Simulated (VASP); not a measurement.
# ZrHg3 (Fm-3m) in VASP: a series of runs

ZrHg3 is run at these levels: LDA; tasks: single point, relaxation of cell and atoms.

All numbers are computed with VASP 6.6.1; they aren't measurements. Logs are shortened: lines on timing, memory, paths and dates and some standing lists are left out, and cuts for length are marked.

### Step 1. The cell of the first run

The structure is cubic, space group Fm-3m (No. 225). Conventional cell: a = 6.850 Å, b = 6.850 Å, c = 6.850 Å, α = 90.00°, β = 90.00°, γ = 90.00°. Within 3.9 Å of Zr (site symmetry m-3m) lie 14 Hg at 2.97 to 3.43 Å. Hg (site symmetry m-3m) has 8 Hg at 2.97 Å and 6 Zr at 3.43 Å within 3.9 Å. Within 3.9 Å of Hg (site symmetry -43m) lie 4 Zr at 2.97 Å and 10 Hg at 2.97 to 3.43 Å.

### Step 2. Single point, LDA

INCAR reads:

```
PREC = Accurate
ENCUT = 500
EDIFF = 1E-6
ISMEAR = 1
SIGMA = 0.0188
LREAL = False
LASPH = True
NELM = 120
ALGO = Normal
ISIF = 2
LWAVE = False
LCHARG = False
GGA = CA
NBANDS = 32
GGA_COMPAT = False
```

KPOINTS reads:

```
Automatic mesh
0
Gamma
  7 7 7
```

POSCAR reads:

```
ZrHg3
1.0
    0.0000000000      3.4250793185      3.4250793185
    3.4250793185      0.0000000000      3.4250793185
    3.4250793185      3.4250793185      0.0000000000
Zr Hg
1 3
Direct
    0.0000000000      0.0000000000      0.0000000000
    0.5000000000      0.5000000000      0.5000000000
    0.2500000000      0.2500000000      0.2500000000
    0.7500000000      0.7500000000      0.7500000000
```

Potentials or basis: VASP PAW LDA potentials, release 64 (Zr_sv, Hg).

Command:

```
$ cat potpaw_LDA.64/Zr_sv/POTCAR potpaw_LDA.64/Hg/POTCAR > POTCAR
$ mpirun -np 1 vasp_std > vasp.out
```

OUTCAR:

```text
PREC = Accurate
   ENCUT = 500
   EDIFF = 1E-6
   ISMEAR = 1
   LREAL = False
   LASPH = True
   NELM = 120
   ISIF = 2
   GGA = CA

 ion  position               nearest neighbor table
   1  0.000  0.000  0.000-   4 2.97   4 2.97   4 2.97   3 2.97   4 2.97   3 2.97   3 2.97   3 2.97
                             2 3.43   2 3.43   2 3.43   2 3.43   2 3.43   2 3.43
   2  0.500  0.500  0.500-   3 2.97   3 2.97   3 2.97   3 2.97   4 2.97   4 2.97   4 2.97   4 2.97
                             1 3.43   1 3.43   1 3.43   1 3.43   1 3.43   1 3.43
   3  0.250  0.250  0.250-   1 2.97   1 2.97   1 2.97   1 2.97   2 2.97   2 2.97   2 2.97   2 2.97
                             4 3.43   4 3.43   4 3.43   4 3.43   4 3.43   4 3.43
   4  0.750  0.750  0.750-   2 2.97   2 2.97   2 2.97   1 2.97   2 2.97   1 2.97   1 2.97   1 2.97
                             3 3.43   3 3.43   3 3.43   3 3.43   3 3.43   3 3.43

  LATTYP: Found a face centered cubic cell.
 ALAT       =     6.8501586370

  Lattice vectors:

 A1 = (   0.0000000000,   3.4250793185,   3.4250793185)
 A2 = (   3.4250793185,   0.0000000000,   3.4250793185)
 A3 = (   3.4250793185,   3.4250793185,   0.0000000000)

Analysis of symmetry for initial positions (statically):
=====================================================================
 Subroutine PRICEL returns:
 Original cell was already a primitive cell.

 Routine SETGRP: Setting up the symmetry group for a
 face centered cubic supercell.

 Subroutine GETGRP returns: Found 48 space group operations
 (whereof 48 operations were pure point group operations)
 out of a pool of 48 trial point group operations.

The static configuration has the point symmetry O_h .

Analysis of symmetry for dynamics (positions and initial velocities):
=====================================================================
 Subroutine PRICEL returns:
 Original cell was already a primitive cell.

 Routine SETGRP: Setting up the symmetry group for a
 face centered cubic supercell.

 Subroutine GETGRP returns: Found 48 space group operations
 (whereof 48 operations were pure point group operations)
 out of a pool of 48 trial point group operations.

The dynamic configuration has the point symmetry O_h .

 Subroutine INISYM returns: Found 48 space group operations
 (whereof 48 operations are pure point group operations),
 and found     1 'primitive' translations

----------------------------------------------------------------------------------------

                                     Primitive cell

  volume of cell :      80.3604

  direct lattice vectors                    reciprocal lattice vectors
     0.000000000  3.425079318  3.425079318    -0.145982021  0.145982021  0.145982021
     3.425079318  0.000000000  3.425079318     0.145982021 -0.145982021  0.145982021
     3.425079318  3.425079318  0.000000000     0.145982021  0.145982021 -0.145982021

  length of vectors
     4.843793624  4.843793624  4.843793624     0.252848277  0.252848277  0.252848277

  position of ions in fractional coordinates (direct lattice)
     0.000000000  0.000000000  0.000000000
     0.500000000  0.500000000  0.500000000
     0.250000000  0.250000000  0.250000000
     0.750000000  0.750000000  0.750000000

  ion indices of the primitive-cell ions
   primitive index   ion index
                 1           1
                 2           2
                 3           3
                 4           4

----------------------------------------------------------------------------------------

 KPOINTS: Automatic mesh

Automatic generation of k-mesh.
 Grid dimensions read from file:
 generate k-points for:    7    7    7

 Generating k-lattice:

  Cartesian coordinates                     Fractional coordinates (reciprocal lattice)
    -0.020854574  0.020854574  0.020854574     0.142857143  0.000000000  0.000000000
     0.020854574 -0.020854574  0.020854574     0.000000000  0.142857143  0.000000000
     0.020854574  0.020854574 -0.020854574     0.000000000  0.000000000  0.142857143

  Length of vectors
     0.036121182  0.036121182  0.036121182

  Shift w.r.t. Gamma in fractional coordinates (k-lattice)
     0.000000000  0.000000000  0.000000000

 Subroutine IBZKPT returns following result:
 ===========================================

 Found     20 irreducible k-points:

 Following reciprocal coordinates:
            Coordinates               Weight
  0.000000  0.000000  0.000000      1.000000
  0.142857  0.000000  0.000000      8.000000
  0.285714  0.000000  0.000000      8.000000
  0.428571  0.000000  0.000000      8.000000
  0.142857  0.142857  0.000000      6.000000
  0.285714  0.142857  0.000000     24.000000
[... 12 lines left out ...]
 -0.428571  0.428571  0.142857     24.000000
 -0.285714  0.428571  0.142857     24.000000
   k-points           NKPTS =     20   k-points in BZ     NKDIM =     20   number of bands    NBANDS=     32
   number of dos      NEDOS =    301   number of ions     NIONS =      4
   total plane-waves  NPLWV =  46656
   dimension x,y,z NGX =    36 NGY =   36 NGZ =   36
   dimension x,y,z NGXF=    72 NGYF=   72 NGZF=   72
   ions per type =               1   3
   NGX,Y,Z   is equivalent  to a cutoff of  12.36, 12.36, 12.36 a.u.
   NGXF,Y,Z  is equivalent  to a cutoff of  24.71, 24.71, 24.71 a.u.
 SYSTEM =  unknown system
   PREC   = accura    normal or accurate (medium, high low for compatibility)
   ISTART =      0    job   : 0-new  1-cont  2-samecut
   ICHARG =      2    charge: 1-file 2-atom 10-const
   ISPIN  =      1    spin polarized calculation?
   LNONCOLLINEAR =      F non collinear calculations
   LSORBIT =      F    spin-orbit coupling
   LASPH  =      T    aspherical Exc in radial PAW
   ENCUT  =  500.0 eV  36.75 Ry    6.06 a.u.   8.83  8.83  8.83*2*pi/ulx,y,z
   NELM   =    120;   NELMIN=  2; NELMDL= -5     # of ELM steps
   EDIFF  = 0.1E-05   stopping-criterion for ELM
   LREAL  =      F    real-space projection
   EDIFFG = 0.1E-04   stopping-criterion for IOM
   NSW    =      0    number of steps for IOM
   IBRION =     -1    ionic relax: 0-MD 1-quasi-New 2-CG
   NFREE  =      0    steps in history (QN), initial steepest desc. (CG)
   ISIF   =      2    stress and relaxation
   ISYM   =      2    0-nonsym 1-usesym 2-fastsym
   POTIM  = 0.5000    time-step for ionic-motion
   TEBEG  =    0.0;   TEEND  =   0.0 temperature during run
   PSTRESS=    0.0 pullay stress
   NELECT =      48.0000    total number of electrons
   NUPDOWN=      -1.0000    fix difference up-down
   EMIN   =  10.00;   EMAX   =-10.00  energy-range for DOS
   EFERMI =   0.00;   METHOD = LEGACY
   ISMEAR =     1;   SIGMA  =   0.02  broadening in eV -4-tet -1-fermi 0-gaus
   EFERMI_NEDOS =   21; number of points for ismear=-14 and -15
   IALGO  =     38    algorithm
   IMIX   =      4    mixing-type and parameters
     AMIX     =   0.40;   BMIX     =  1.00
     AMIX_MAG =   1.60;   BMIX_MAG =  1.00
  volume/ion in A,a.u.               =      20.09       135.57
  Fermi-wavevector in a.u.,A,eV,Ry     =   1.378715  2.605394 25.862716  1.900856
  Thomas-Fermi vector in A             =   2.503751
   LORBIT       =      0    0 simple, 1 ext, 2 COOP (PROOUT), +10 PAW based schemes
   GGA     = CA    functional components
   LHFCALC =     F    Hartree Fock is set to
   AEXX    =    0.0000 exact exchange contribution
   IVDW    =     0    specifies the selected vdW correction
   LEPSILON=     F    determine dielectric tensor
   LRPA    =     F    only Hartree local field effects (RPA)
 non-spin polarized calculation
 Methfessel and Paxton  Order N= 1 SIGMA  =   0.02
  energy-cutoff  :      500.00
  volume of cell :       80.36
 maximum number of plane-waves:      2085
   NGX = 17   NGY = 17   NGZ = 17

 number of electron      48.0000008 magnetization

 Free energy of the ion-electron system (eV)
  ---------------------------------------------------
  ext. energy  EPLUGINS =         0.00000000
  ---------------------------------------------------
  free energy    TOTEN  =       -12.58995698 eV

  energy without entropy =      -12.59003325  energy(sigma->0) =      -12.58998240

 E-fermi :   6.2442     XC(G=0): -12.0742

 val. band max:        6.2283901939   @ k =  -0.2857   0.1429   0.0000
 cond. band min:       6.3675602572   @ k =  -0.2857   0.2857   0.0000
 fundamental gap:      0.1391700633
 Fermi energy:         6.2442175728

 k-point     1 :       0.0000    0.0000    0.0000
  band No.  band energies     occupation
      1     -43.4141      2.00000
      2     -21.6015      2.00000
      3     -21.6015      2.00000
      4     -21.6015      2.00000
      5      -4.1027      2.00000
      6      -2.8051      2.00000
[... 24 lines left out ...]
     31      11.9745      0.00000
     32      11.9745      0.00000

 k-point     2 :       0.1429    0.0000    0.0000
  band No.  band energies     occupation
      1     -43.4140      2.00000
      2     -21.6041      2.00000
      3     -21.6017      2.00000
      4     -21.6017      2.00000
      5      -3.8634      2.00000
      6      -2.7126      2.00000
[... 24 lines left out ...]
     31      10.8500      0.00000
     32      11.3346      0.00000

 k-point     3 :       0.2857    0.0000    0.0000
  band No.  band energies     occupation
      1     -43.4137      2.00000
      2     -21.6098      2.00000
      3     -21.6021      2.00000
      4     -21.6021      2.00000
      5      -3.2418      2.00000
      6      -2.5017      2.00000
[... 24 lines left out ...]
     31      10.8746      0.00000
     32      10.8746      0.00000

 k-point     4 :       0.4286    0.0000    0.0000
  band No.  band energies     occupation
      1     -43.4135      2.00000
      2     -21.6144      2.00000
      3     -21.6024      2.00000
      4     -21.6024      2.00000
      5      -2.6162      2.00000
      6      -2.4117      2.00000
[... 514 lines left out ...]
     31      12.3260      0.00000
     32      13.6114      0.00000

 k-point    19 :      -0.4286    0.4286    0.1429
  band No.  band energies     occupation
      1     -43.4133      2.00000
      2     -21.6135      2.00000
      3     -21.6053      2.00000
      4     -21.6033      2.00000
      5      -2.7899      2.00000
      6      -2.7716      2.00000
[... 24 lines left out ...]
     31      12.8251      0.00000
     32      14.5621      0.00000

 k-point    20 :      -0.2857    0.4286    0.1429
  band No.  band energies     occupation
      1     -43.4133      2.00000
      2     -21.6107      2.00000
      3     -21.6087      2.00000
      4     -21.6033      2.00000
      5      -2.7371      2.00000
      6      -2.6398      2.00000
[... 24 lines left out ...]
     31      11.8916      0.00000
     32      13.5683      0.00000

------------------------ aborting loop because EDIFF is reached ----------------------------------------

  FORCE on cell =-STRESS in cart. coord.  units (eV):
  Direction    XX          YY          ZZ          XY          YZ          ZX
  --------------------------------------------------------------------------------------
  -------------------------------------------------------------------------------------
  Total        0.5118718      0.5118718      0.5118718     -0.0000000     -0.0000000      0.0000000
  in kB       10.2053971     10.2053971     10.2053971     -0.0000000     -0.0000000      0.0000000
  external PRESSURE =      10.2053971 kB  Pullay stress =       0.0000000 kB

 VOLUME and BASIS-vectors are now :
 -----------------------------------------------------------------------------
  energy-cutoff  :      500.00
  volume of cell :       80.36
      direct lattice vectors                 reciprocal lattice vectors
     0.000000000  3.425079318  3.425079318    -0.145982021  0.145982021  0.145982021
     3.425079318  0.000000000  3.425079318     0.145982021 -0.145982021  0.145982021
     3.425079318  3.425079318  0.000000000     0.145982021  0.145982021 -0.145982021

 POSITION                                       TOTAL-FORCE (eV/Angst)
 -----------------------------------------------------------------------------------
      0.00000      0.00000      0.00000        -0.000000     -0.000000     -0.000000
      3.42508      3.42508      3.42508        -0.000000     -0.000000     -0.000000
      1.71254      1.71254      1.71254         0.000000      0.000000      0.000000
      5.13762      5.13762      5.13762        -0.000000     -0.000000     -0.000000
 -----------------------------------------------------------------------------------
    total drift:                                0.000000      0.000000      0.000000

  FREE ENERGIE OF THE ION-ELECTRON SYSTEM (eV)
  ---------------------------------------------------
  free  energy   TOTEN  =       -12.5899569775 eV

  energy  without entropy=      -12.5900332469  energy(sigma->0) =      -12.58998240
```

Wall time 72 s (1 thread of Intel Xeon 8259CL, shared host); peak memory 0.19 GiB.

What came out:

| Quantity | Value |
| --- | --- |
| Free energy | -12.5900 eV |
| Pressure | 1.0 GPa |

Levels at points of the mesh, in eV from the Fermi level:
```tsv
k point	band 22	band 23	band 24	band 25	band 26	band 27
(0.00, 0.00, 0.00)	-1.20	-1.20	-1.20	1.03	1.03	1.38
```

Caveat: spin-orbit coupling is left out, which moves the levels of the heavy elements.

### Step 3. Relaxation of cell and atoms, LDA

This run uses another cell than the first one, of 20.80 Å³/atom.

INCAR reads:

```
SYSTEM = ZrHg3
  PREC = Accurate
  ENCUT = 500
  EDIFF = 1E-7
  ISMEAR = 1
  SIGMA = 0.0188
  LREAL = .False.
  LASPH = .True.
  NELM = 120
  ALGO = Normal
  ISIF = 3
  LWAVE = .False.
  LCHARG = .False.
  IBRION = 2
  NSW = 80
  EDIFFG = -0.02
  GGA_COMPAT = .False.
  NELMIN = 4
```

KPOINTS reads:

```
regular mesh
0
Gamma
  7 7 7
  0 0 0
```

POSCAR reads:

```
ZrHg3
1.0
    0.0000000000      3.4650000000      3.4650000000
    3.4650000000      0.0000000000      3.4650000000
    3.4650000000      3.4650000000      0.0000000000
Zr Hg
1 3
Direct
    0.0000000000      0.0000000000      0.0000000000
    0.5000000000      0.5000000000      0.5000000000
    0.2500000000      0.2500000000      0.2500000000
    0.7500000000      0.7500000000      0.7500000000
```

Potentials or basis: VASP PAW LDA potentials, release 64 (Zr_sv, Hg).

Command:

```
$ cat potpaw_LDA.64/Zr_sv/POTCAR potpaw_LDA.64/Hg/POTCAR > POTCAR
$ mpirun -np 1 vasp_std > vasp.out
```

OUTCAR:

```text
SYSTEM = ZrHg3
   PREC = Accurate
   ENCUT = 500
   EDIFF = 1E-7
   ISMEAR = 1
   LREAL = .False.
   LASPH = .True.
   NELM = 120
   ISIF = 3
   IBRION = 2
   NSW = 80
   EDIFFG = -0.02
   NELMIN = 4

 ion  position               nearest neighbor table
   1  0.000  0.000  0.000-   4 3.00   4 3.00   4 3.00   3 3.00   4 3.00   3 3.00   3 3.00   3 3.00
                             2 3.46   2 3.46   2 3.46   2 3.46   2 3.46   2 3.46
   2  0.500  0.500  0.500-   3 3.00   3 3.00   3 3.00   3 3.00   4 3.00   4 3.00   4 3.00   4 3.00
                             1 3.46   1 3.46   1 3.46   1 3.46   1 3.46   1 3.46
   3  0.250  0.250  0.250-   1 3.00   1 3.00   1 3.00   1 3.00   2 3.00   2 3.00   2 3.00   2 3.00
                             4 3.46   4 3.46   4 3.46   4 3.46   4 3.46   4 3.46
   4  0.750  0.750  0.750-   2 3.00   2 3.00   2 3.00   1 3.00   2 3.00   1 3.00   1 3.00   1 3.00
                             3 3.46   3 3.46   3 3.46   3 3.46   3 3.46   3 3.46

  LATTYP: Found a face centered cubic cell.
[... 190 lines left out ...]
  Total       -1.4120928     -1.4120928     -1.4120928      0.0000000      0.0000000      0.0000000
  in kB      -27.1915599    -27.1915599    -27.1915599      0.0000000      0.0000000      0.0000000
  external PRESSURE =     -27.1915599 kB  Pullay stress =       0.0000000 kB
[... 63 lines left out ...]
--------------------------------------- Ionic step        3  -------------------------------------------

 number of electron      48.0000007 magnetization

 Free energy of the ion-electron system (eV)
  ---------------------------------------------------
  ext. energy  EPLUGINS =         0.00000000
  ---------------------------------------------------
  free energy    TOTEN  =       -12.59407541 eV

  energy without entropy =      -12.59411355  energy(sigma->0) =      -12.59408812

 E-fermi :   6.2468     XC(G=0): -12.0263

 val. band max:        6.1266631181   @ k =  -0.2857   0.1429   0.0000
 cond. band min:       6.2626233243   @ k =  -0.2857   0.2857   0.0000
 fundamental gap:      0.1359602062
 Fermi energy:         6.2467959386

 k-point     1 :       0.0000    0.0000    0.0000
  band No.  band energies     occupation
      1     -43.5341      2.00000
      2     -21.7162      2.00000
      3     -21.7162      2.00000
      4     -21.7162      2.00000
      5      -4.1251      2.00000
      6      -2.8445      2.00000
[... 640 lines left out ...]
  FREE ENERGIE OF THE ION-ELECTRON SYSTEM (eV)
  ---------------------------------------------------
  free  energy   TOTEN  =       -12.5940754133 eV

  energy  without entropy=      -12.5941135476  energy(sigma->0) =      -12.59408812

 reached required accuracy - stopping structural energy minimisation
```

It took 2.5 min on 1 thread of Intel Xeon 8259CL, shared host; peak memory 0.2 GiB.

What came out:

```yaml
Free_energy: -12.5941 eV
Relaxed_volume: 20.27 Å³/atom
Relaxed_cell: a = 4.858 Å, b = 4.858 Å, c = 4.858 Å, α = 60.00°, β = 60.00°, γ = 60.00°
Space_group_after_relaxing_to_0.1_Å: Fm-3m (No. 225)
Energy_gained_by_relaxing: 4.6 meV/atom
Ionic_steps: 3
Pressure_after_relaxing: 0.0 GPa
```

The path:
| step | energy change (eV) | largest force (eV/Å) | pressure (GPa) | volume (Å³) |
| --- | --- | --- | --- | --- |
| 1 | 0.0000 | 0.0000 | -2.72 | 83.20 |
| 2 | 0.0008 | 0.0000 | 3.10 | 79.02 |
| 3 | -0.0185 | 0.0000 | -0.02 | 81.09 |

Final structure:
```cif
data_structure
_symmetry_space_group_name_H-M 'P 1'
_symmetry_Int_Tables_number 1
_cell_length_a 4.8584
_cell_length_b 4.8584
_cell_length_c 4.8584
_cell_angle_alpha 60.000
_cell_angle_beta 60.000
_cell_angle_gamma 60.000
_cell_volume 81.09
loop_
_atom_site_label
_atom_site_type_symbol
_atom_site_fract_x
_atom_site_fract_y
_atom_site_fract_z
_atom_site_occupancy
Zr1 Zr 0.00000 0.00000 0.00000 1
Hg1 Hg 0.50000 0.50000 0.50000 1
Hg2 Hg 0.25000 0.25000 0.25000 1
Hg3 Hg 0.75000 0.75000 0.75000 1
```

Caveat: spin-orbit coupling is left out, which moves the levels of the heavy elements.
